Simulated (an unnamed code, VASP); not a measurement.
## ZrS: VASP beside the unnamed code

File POSCAR:

```
ZrS
1.0
    0.0000000000      2.5895226780      2.5895226780
    2.5895226780      0.0000000000      2.5895226780
    2.5895226780      2.5895226780      0.0000000000
Zr S
1 1
Direct
    0.0000000000      0.0000000000      0.0000000000
    0.5000000000      0.5000000000      0.5000000000
```

The input INCAR.step1:

```
SYSTEM = ZrS
PREC     = Accurate       ! precision mode
ENCUT    = 520            ! plane-wave cutoff, eV
ISMEAR   = -1             ! smearing method
SIGMA    = 0.05           ! smearing width, eV
LREAL    = .False.        ! projectors in reciprocal space
LASPH    = .True.         ! aspherical terms in the spheres
NELM     = 150            ! most SCF steps
LMAXMIX  = 4              ! l up to which the mixer works
LDAU     = .True.         ! DFT+U
LDAUTYPE = 2            
LDAUL    = 2 -1           ! shell
LDAUU    = 4.5 0          ! U, eV
LDAUJ    = 0 0          
NBANDS   = 16             ! bands
GGA      = PE             ! functional
ALGO     = Normal         ! electronic algorithm
EDIFF    = 1E-4           ! SCF threshold, eV
LWAVE    = .True.         ! write WAVECAR
LCHARG   = .False.        ! write CHGCAR
```

INCAR.step2

```
SYSTEM = ZrS
PREC     = Accurate       ! precision mode
ENCUT    = 520            ! plane-wave cutoff, eV
EDIFF    = 1E-6           ! SCF threshold, eV
ISMEAR   = -1             ! smearing method
SIGMA    = 0.05           ! smearing width, eV
LREAL    = .False.        ! projectors in reciprocal space
LASPH    = .True.         ! aspherical terms in the spheres
NELM     = 150            ! most SCF steps
ALGO     = Normal         ! electronic algorithm
ISIF     = 2              ! what is computed and relaxed
LWAVE    = .False.        ! write WAVECAR
LCHARG   = .False.        ! write CHGCAR
LMAXMIX  = 4              ! l up to which the mixer works
LDAU     = .True.         ! DFT+U
LDAUTYPE = 2            
LDAUL    = 2 -1           ! shell
LDAUU    = 4.5 0          ! U, eV
LDAUJ    = 0 0          
LDAUPRINT= 1            
METAGGA  = R2SCAN         ! meta-GGA
LMIXTAU  = .True.       
LUSE_VDW = .True.       
IVDW_NL  = 2            
BPARAM   = 11.95        
CPARAM   = 0.0093       
NBANDS   = 16             ! bands
ISTART   = 1
```

Contents of KPOINTS:

```
Automatic mesh
0
Gamma
  9 9 9
  0 0 0
```

input.yaml

```yaml
crystal:
  lattice:
    - [0.0, 2.589522678, 2.589522678]
    - [2.589522678, 0.0, 2.589522678]
    - [2.589522678, 2.589522678, 0.0]
  atoms:
    - { symbol: Zr, position: [0.0, 0.0, 0.0] }
    - { symbol: S, position: [0.5, 0.5, 0.5] }
hamiltonian:
  xc: r2scan
  pseudopotentials: { kind: paw }
  dispersion: rvv10
  hubbard:
    sites: [{ species: Zr, l: d, u_eff: 4.5 }]
    projectors: all-electron-atomic
kpoints:
  mp_grid: { grid: [9, 9, 9] }
scf:
  occupations: { method: fermi_dirac, width: 0.05 }
output:
  forces: true
  stress: true
  eigenvalues: true
```

Alike in both runs: task single point; functional r2SCAN; dispersion rVV10; k mesh 9 × 9 × 9; occupations fermi-dirac, width 0.05 eV; no spin polarisation; Hubbard terms Zr d U = 4.5 eV.

|  | VASP | unnamed code |
| --- | --- | --- |
| version | VASP 6.6.1 | unnamed code |
| potentials or method | VASP PAW PBE potentials, release 64 (Zr_sv, S) | unnamed-code PAW |
| plane-wave cutoff (eV) | 520 | 500 |
| valence electrons in the cell | 18 | 18 |

```tsv
	VASP	unnamed code	unnamed code less VASP
gap on the k mesh at the Fermi level (eV)	none	none	-
pressure (GPa)	10.5	2.1	-8.33
```

VASP's potentials were made for PBE, not for r2SCAN. The programs project onto different local orbitals, so the same U acts differently, and such runs can settle in different states. A gap of «none» marks a metal or a gap that the smearing closes.

Time and hardware:

- unnamed code: 4.4 s of wall time on 1 thread of an Intel Xeon Platinum 8581C (Emerald Rapids), started by `dft run input.yaml --threads 1 --pin off --max-ram 2560MiB --backend cpu --events-out ev --progress --plain --runs-dir out`.

Each run was timed once on a host shared with other jobs, which can slow it. A run may also have computed things that aren't shown. The unnamed code was a development build.
